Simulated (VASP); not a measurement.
# NiHS2 (Pmn2_1) in VASP: single point with r2SCAN+U

Aim: the single point of NiHS2 with r2SCAN+U.

Program: VASP 6.6.1. These are calculated values, not measurements. Logs are shortened: lines on timing, memory, paths and dates and some standing lists are left out, and cuts for length are marked.

### Step 1. The cell of the first run

It takes space group Pmn2_1 (No. 31, orthorhombic). The conventional cell has a = 3.568 Å, b = 5.121 Å, c = 5.793 Å, α = 90.00°, β = 90.00°, γ = 90.00°. Ni (site symmetry m) has 6 S at 2.29 to 2.48 Å and 4 H at 2.75 to 3.07 Å within 3.1 Å. Within 2.2 Å of S (site symmetry m) lie 1 H at 1.63 Å. Within 1.7 Å of S (site symmetry m) lie 1 H at 1.31 Å. Within 1.7 Å of H (site symmetry m) lie 2 S at 1.31 to 1.63 Å.

### Step 2. Single point, r2SCAN+U

File POSCAR:

```
NiHS2
1.0
    5.7928458300      0.0000000000      0.0000000000
    0.0000000000      5.1208667800      0.0000000000
    0.0000000000      0.0000000000      3.5684024700
Ni S H
2 4 2
Direct
    0.0000000000      0.2617000000      0.0000000000
    0.5000000000      0.7383000000      0.5000000000
    0.3788000000      0.4814000000      0.0000000000
    0.8788000000      0.5186000000      0.5000000000
    0.6708000000      0.0142000000      0.0000000000
    0.1708000000      0.9858000000      0.5000000000
    0.5275000000      0.2110000000      0.0000000000
    0.0275000000      0.7890000000      0.5000000000
```

File INCAR.step1:

```
SYSTEM = NiHS2
PREC     = Accurate       ! precision mode
ENCUT    = 520            ! plane-wave cutoff, eV
ISMEAR   = 1              ! smearing method
SIGMA    = 0.0116         ! smearing width, eV
LREAL    = .False.        ! projectors in reciprocal space
LASPH    = .True.         ! aspherical terms in the spheres
NELM     = 150            ! most SCF steps
LMAXMIX  = 4              ! l up to which the mixer works
LDAU     = .True.         ! DFT+U
LDAUTYPE = 2            
LDAUL    = 2 -1 -1        ! shell
LDAUU    = 4.25 0 0       ! U, eV
LDAUJ    = 0 0 0        
NBANDS   = 33             ! bands
GGA      = PE             ! functional
ALGO     = Normal         ! electronic algorithm
EDIFF    = 1E-4           ! SCF threshold, eV
LWAVE    = .True.         ! write WAVECAR
LCHARG   = .False.        ! write CHGCAR
```

File INCAR.step2:

```
SYSTEM = NiHS2
PREC     = Accurate       ! precision mode
ENCUT    = 520            ! plane-wave cutoff, eV
EDIFF    = 1E-6           ! SCF threshold, eV
ISMEAR   = 1              ! smearing method
SIGMA    = 0.0116         ! smearing width, eV
LREAL    = .False.        ! projectors in reciprocal space
LASPH    = .True.         ! aspherical terms in the spheres
NELM     = 150            ! most SCF steps
ALGO     = Normal         ! electronic algorithm
ISIF     = 2              ! what is computed and relaxed
LWAVE    = .False.        ! write WAVECAR
LCHARG   = .True.         ! write CHGCAR
LMAXMIX  = 4              ! l up to which the mixer works
LDAU     = .True.         ! DFT+U
LDAUTYPE = 2            
LDAUL    = 2 -1 -1        ! shell
LDAUU    = 4.25 0 0       ! U, eV
LDAUJ    = 0 0 0        
LDAUPRINT= 1            
METAGGA  = R2SCAN         ! meta-GGA
LMIXTAU  = .True.       
LELF     = .True.         ! ELF
LVHAR    = .True.       
NBANDS   = 33             ! bands
ISTART   = 1
```

File KPOINTS:

```
regular mesh
0
Gamma
  3 4 5
  0 0 0
```

Potentials or basis: VASP PAW PBE potentials, release 64 (Ni, S, H).

Run with:

```bash
> cat potpaw_PBE.64/Ni/POTCAR potpaw_PBE.64/S/POTCAR potpaw_PBE.64/H/POTCAR > POTCAR
> cp INCAR.step1 INCAR
> mpirun -np 1 vasp_std > vasp.out
> cp INCAR.step2 INCAR
> mpirun -np 1 vasp_std > vasp.out
```

OUTCAR:

```text
SYSTEM = NiHS2
   PREC = Accurate
   ENCUT = 520
   EDIFF = 1E-6
   ISMEAR = 1
   LREAL = .False.
   LASPH = .True.
   NELM = 150
   ISIF = 2
   METAGGA = R2SCAN
   ISTART = 1

 ion  position               nearest neighbor table
   1  0.000  0.262  0.000-   5 2.29   4 2.33   4 2.33   3 2.47   6 2.48   6 2.48
   2  0.500  0.738  0.500-   6 2.29   3 2.33   3 2.33   4 2.47   5 2.48   5 2.48
   3  0.379  0.481  0.000-   7 1.63   2 2.33   2 2.33   1 2.47
   4  0.879  0.519  0.500-   8 1.63   1 2.33   1 2.33   2 2.47
   5  0.671  0.014  0.000-   7 1.31   1 2.29   2 2.48   2 2.48
   6  0.171  0.986  0.500-   8 1.31   2 2.29   1 2.48   1 2.48
   7  0.528  0.211  0.000-   5 1.31   3 1.63
   8  0.028  0.789  0.500-   6 1.31   4 1.63

  LATTYP: Found a simple orthorhombic cell.
 ALAT       =     3.5684024700
 B/A-ratio  =     1.4350586356
 C/A-ratio  =     1.6233723294

  Lattice vectors:

 A1 = (   0.0000000000,   0.0000000000,  -3.5684024700)
 A2 = (   0.0000000000,   5.1208667800,   0.0000000000)
 A3 = (   5.7928458300,   0.0000000000,   0.0000000000)

Analysis of symmetry for initial positions (statically):
=====================================================================
 Subroutine PRICEL returns:
 Original cell was already a primitive cell.

 Routine SETGRP: Setting up the symmetry group for a
 simple orthorhombic supercell.

 Subroutine GETGRP returns: Found  4 space group operations
 (whereof  2 operations were pure point group operations)
 out of a pool of  8 trial point group operations.

The static configuration has the point symmetry C_1h.
 The point group associated with its full space group is C_2v.

Analysis of symmetry for dynamics (positions and initial velocities):
=====================================================================
 Subroutine PRICEL returns:
 Original cell was already a primitive cell.

 Routine SETGRP: Setting up the symmetry group for a
 simple orthorhombic supercell.

 Subroutine GETGRP returns: Found  4 space group operations
 (whereof  2 operations were pure point group operations)
 out of a pool of  8 trial point group operations.

The dynamic configuration has the point symmetry C_1h.
 The point group associated with its full space group is C_2v.

 Subroutine INISYM returns: Found  4 space group operations
 (whereof  2 operations are pure point group operations),
 and found     1 'primitive' translations

----------------------------------------------------------------------------------------

                                     Primitive cell

  volume of cell :     105.8545

  direct lattice vectors                    reciprocal lattice vectors
     5.792845830  0.000000000  0.000000000     0.172626724  0.000000000  0.000000000
     0.000000000  5.120866780  0.000000000     0.000000000  0.195279441  0.000000000
     0.000000000  0.000000000  3.568402470     0.000000000  0.000000000  0.280237448

  length of vectors
     5.792845830  5.120866780  3.568402470     0.172626724  0.195279441  0.280237448

  position of ions in fractional coordinates (direct lattice)
     0.000000000  0.261700000  0.000000000
     0.500000000  0.738300000  0.500000000
     0.378800000  0.481400000  0.000000000
     0.878800000  0.518600000  0.500000000
     0.670800000  0.014200000  0.000000000
     0.170800000  0.985800000  0.500000000
     0.527500000  0.211000000  0.000000000
[... 113 lines left out ...]
 Methfessel and Paxton  Order N= 1 SIGMA  =   0.01
  energy-cutoff  :      520.00
  volume of cell :      105.85
 maximum number of plane-waves:      2891
 NGX is ok and might be reduce to    48
   NGX = 21   NGY = 19   NGZ = 13

atom =   1  type =  1  l = 2

 onsite density matrix

spin component  1

  0.7932  0.0000  0.1076  0.0000 -0.0834
  0.0000  0.7652  0.0000  0.1071  0.0000
  0.1076  0.0000  0.8740  0.0000  0.0574
  0.0000  0.1071  0.0000  0.8891  0.0000
 -0.0834  0.0000  0.0574  0.0000  0.9065

spin component  2

  0.7932  0.0000  0.1076  0.0000 -0.0834
  0.0000  0.7652  0.0000  0.1071  0.0000
  0.1076  0.0000  0.8740  0.0000  0.0574
  0.0000  0.1071  0.0000  0.8891  0.0000
 -0.0834  0.0000  0.0574  0.0000  0.9065

 occupancies and eigenvectors

  o =  0.6745  v =  0.7537 -0.0000 -0.5216  0.0000  0.3999  0.0000  0.0000  0.0000  0.0000  0.0000      0.0000  0.0000  0.0000  0.0000  0.0000  0.0000  0.0000  0.0000  0.0000  0.0000
  o =  0.6745  v =  0.0000  0.0000  0.0000  0.0000  0.0000  0.7537 -0.0000 -0.5216  0.0000  0.3999      0.0000  0.0000  0.0000  0.0000  0.0000  0.0000  0.0000  0.0000  0.0000  0.0000
  o =  0.7034  v = -0.0000 -0.8662  0.0000  0.4997 -0.0000  0.0000  0.0000  0.0000  0.0000  0.0000      0.0000  0.0000  0.0000  0.0000  0.0000  0.0000  0.0000  0.0000  0.0000  0.0000
  o =  0.7034  v =  0.0000  0.0000  0.0000  0.0000  0.0000 -0.0000 -0.8662  0.0000  0.4997 -0.0000      0.0000  0.0000  0.0000  0.0000  0.0000  0.0000  0.0000  0.0000  0.0000  0.0000
  o =  0.9485  v = -0.5234 -0.0000 -0.8443 -0.0000 -0.1150  0.0000  0.0000  0.0000  0.0000  0.0000      0.0000  0.0000  0.0000  0.0000  0.0000  0.0000  0.0000  0.0000  0.0000  0.0000
  o =  0.9485  v =  0.0000  0.0000  0.0000  0.0000  0.0000 -0.5234 -0.0000 -0.8443 -0.0000 -0.1150      0.0000  0.0000  0.0000  0.0000  0.0000  0.0000  0.0000  0.0000  0.0000  0.0000
  o =  0.9507  v =  0.3976  0.0000 -0.1227  0.0000 -0.9093  0.0000  0.0000  0.0000  0.0000  0.0000      0.0000  0.0000  0.0000  0.0000  0.0000  0.0000  0.0000  0.0000  0.0000  0.0000
  o =  0.9507  v =  0.0000  0.0000  0.0000  0.0000  0.0000  0.3976  0.0000 -0.1227  0.0000 -0.9093      0.0000  0.0000  0.0000  0.0000  0.0000  0.0000  0.0000  0.0000  0.0000  0.0000
  o =  0.9509  v =  0.0000  0.0000  0.0000  0.0000  0.0000 -0.0000  0.4997  0.0000  0.8662  0.0000      0.0000  0.0000  0.0000  0.0000  0.0000  0.0000  0.0000  0.0000  0.0000  0.0000
  o =  0.9509  v = -0.0000  0.4997  0.0000  0.8662  0.0000  0.0000  0.0000  0.0000  0.0000  0.0000      0.0000  0.0000  0.0000  0.0000  0.0000  0.0000  0.0000  0.0000  0.0000  0.0000

atom =   2  type =  1  l = 2

 onsite density matrix

spin component  1

  0.7932  0.0000 -0.1076  0.0000  0.0834
  0.0000  0.7652  0.0000 -0.1071  0.0000
 -0.1076  0.0000  0.8740  0.0000  0.0574
  0.0000 -0.1071  0.0000  0.8891  0.0000
  0.0834  0.0000  0.0574  0.0000  0.9065

spin component  2

  0.7932  0.0000 -0.1076  0.0000  0.0834
  0.0000  0.7652  0.0000 -0.1071  0.0000
 -0.1076  0.0000  0.8740  0.0000  0.0574
  0.0000 -0.1071  0.0000  0.8891  0.0000
  0.0834  0.0000  0.0574  0.0000  0.9065

 occupancies and eigenvectors

  o =  0.6745  v =  0.7537 -0.0000  0.5216 -0.0000 -0.3999  0.0000  0.0000  0.0000  0.0000  0.0000      0.0000  0.0000  0.0000  0.0000  0.0000  0.0000  0.0000  0.0000  0.0000  0.0000
  o =  0.6745  v =  0.0000  0.0000  0.0000  0.0000  0.0000  0.7537 -0.0000  0.5216 -0.0000 -0.3999      0.0000  0.0000  0.0000  0.0000  0.0000  0.0000  0.0000  0.0000  0.0000  0.0000
  o =  0.7034  v =  0.0000  0.8662  0.0000  0.4997 -0.0000  0.0000  0.0000  0.0000  0.0000  0.0000      0.0000  0.0000  0.0000  0.0000  0.0000  0.0000  0.0000  0.0000  0.0000  0.0000
  o =  0.7034  v =  0.0000  0.0000  0.0000  0.0000  0.0000  0.0000  0.8662  0.0000  0.4997 -0.0000      0.0000  0.0000  0.0000  0.0000  0.0000  0.0000  0.0000  0.0000  0.0000  0.0000
  o =  0.9485  v = -0.5234 -0.0000  0.8443  0.0000  0.1150  0.0000  0.0000  0.0000  0.0000  0.0000      0.0000  0.0000  0.0000  0.0000  0.0000  0.0000  0.0000  0.0000  0.0000  0.0000
  o =  0.9485  v =  0.0000  0.0000  0.0000  0.0000  0.0000 -0.5234 -0.0000  0.8443  0.0000  0.1150      0.0000  0.0000  0.0000  0.0000  0.0000  0.0000  0.0000  0.0000  0.0000  0.0000
  o =  0.9507  v = -0.3976 -0.0000 -0.1227  0.0000 -0.9093  0.0000  0.0000  0.0000  0.0000  0.0000      0.0000  0.0000  0.0000  0.0000  0.0000  0.0000  0.0000  0.0000  0.0000  0.0000
  o =  0.9507  v =  0.0000  0.0000  0.0000  0.0000  0.0000 -0.3976 -0.0000 -0.1227  0.0000 -0.9093      0.0000  0.0000  0.0000  0.0000  0.0000  0.0000  0.0000  0.0000  0.0000  0.0000
  o =  0.9509  v =  0.0000  0.0000  0.0000  0.0000  0.0000  0.0000 -0.4997  0.0000  0.8662  0.0000      0.0000  0.0000  0.0000  0.0000  0.0000  0.0000  0.0000  0.0000  0.0000  0.0000
  o =  0.9509  v =  0.0000 -0.4997  0.0000  0.8662  0.0000  0.0000  0.0000  0.0000  0.0000  0.0000      0.0000  0.0000  0.0000  0.0000  0.0000  0.0000  0.0000  0.0000  0.0000  0.0000

 number of electron      46.0000036 magnetization

 Free energy of the ion-electron system (eV)
  ---------------------------------------------------
  ext. energy  EPLUGINS =         0.00000000
  ---------------------------------------------------
  free energy    TOTEN  =       -58.08820350 eV

  energy without entropy =      -58.08834370  energy(sigma->0) =      -58.08825023

 E-fermi :   5.5240     XC(G=0): -11.1155

 val. band max:        5.5141530785   @ k =   0.3333   0.2500   0.0000
 cond. band min:       5.5338595854   @ k =   0.3333   0.2500   0.2000
 fundamental gap:      0.0197065069
 Fermi energy:         5.5240358526

 k-point     1 :       0.0000    0.0000    0.0000
  band No.  band energies     occupation
      1     -10.7139      2.00000
      2      -9.1050      2.00000
      3      -7.4895      2.00000
      4      -7.4116      2.00000
      5      -2.6441      2.00000
      6      -1.3036      2.00000
[... 637 lines left out ...]
     32      12.6654      0.00000
     33      13.5180      0.00000

------------------------ aborting loop because EDIFF is reached ----------------------------------------

  FORCE on cell =-STRESS in cart. coord.  units (eV):
  Direction    XX          YY          ZZ          XY          YZ          ZX
  --------------------------------------------------------------------------------------
  -------------------------------------------------------------------------------------
  Total        1.6495030      6.6330946     -6.4661525      0.0000000      0.0000000      0.0000000
  in kB       24.9663127    100.3962511    -97.8694719      0.0000000      0.0000000      0.0000000
  external PRESSURE =       9.1643640 kB  Pullay stress =       0.0000000 kB

 VOLUME and BASIS-vectors are now :
 -----------------------------------------------------------------------------
  energy-cutoff  :      520.00
  volume of cell :      105.85
      direct lattice vectors                 reciprocal lattice vectors
     5.792845830  0.000000000  0.000000000     0.172626724  0.000000000  0.000000000
     0.000000000  5.120866780  0.000000000     0.000000000  0.195279441  0.000000000
     0.000000000  0.000000000  3.568402470     0.000000000  0.000000000  0.280237448

 POSITION                                       TOTAL-FORCE (eV/Angst)
 -----------------------------------------------------------------------------------
      0.00000      1.34013      0.00000         0.591244      0.076754      0.000000
      2.89642      3.78074      1.78420         0.591244     -0.076754      0.000000
      2.19433      2.46519      0.00000        -1.726132      2.589343      0.000000
      5.09075      2.65568      1.78420        -1.726132     -2.589343      0.000000
      3.88584      0.07272      0.00000         2.552605     -3.991377      0.000000
      0.98942      5.04815      1.78420         2.552605      3.991377      0.000000
      3.05573      1.08050      0.00000        -1.417717      1.565397      0.000000
      0.15930      4.04036      1.78420        -1.417717     -1.565397      0.000000
 -----------------------------------------------------------------------------------
    total drift:                                0.001881      0.000000     -0.000000

  FREE ENERGIE OF THE ION-ELECTRON SYSTEM (eV)
  ---------------------------------------------------
  free  energy   TOTEN  =       -58.0882035019 eV

  energy  without entropy=      -58.0883436997  energy(sigma->0) =      -58.08825023
```

Wall time 2.6 min (1 thread of AMD EPYC 9R45 (Zen 5), shared host); peak memory 0.22 GiB.

What came out:

| Quantity | Value |
| --- | --- |
| Free energy | -58.0882 eV |
| Pressure | 0.9 GPa |
| Largest force | 4.738 eV/Å |
| Band gap on the k mesh | zero (bands 23 and 24 overlap by 1.05 eV) |

Forces in eV/Å, atoms in the order of the input:
```
Ni   0.591  0.077  0.000
Ni   0.591 -0.077  0.000
S   -1.726  2.589  0.000
S   -1.726 -2.589  0.000
S    2.553 -3.991  0.000
S    2.553  3.991  0.000
H   -1.418  1.565  0.000
H   -1.418 -1.565  0.000
```

Eigenvalues of the final occupation matrices:
| site | spin | trace | eigenvalues |
| --- | --- | --- | --- |
| site 1 d | 1 | 4.23 | 0.67 0.70 0.95 0.95 0.95 |
| site 1 d | 2 | 4.23 | 0.67 0.70 0.95 0.95 0.95 |
| site 2 d | 1 | 4.23 | 0.67 0.70 0.95 0.95 0.95 |
| site 2 d | 2 | 4.23 | 0.67 0.70 0.95 0.95 0.95 |

Caveat: the k points lie up to 0.36 Å⁻¹ apart, too coarse for converged energies and pressures of a metal; the PAW data sets were made with another functional, which shifts forces and pressure a little; the run has no spin polarisation; U without spin polarisation on a metal has little footing.
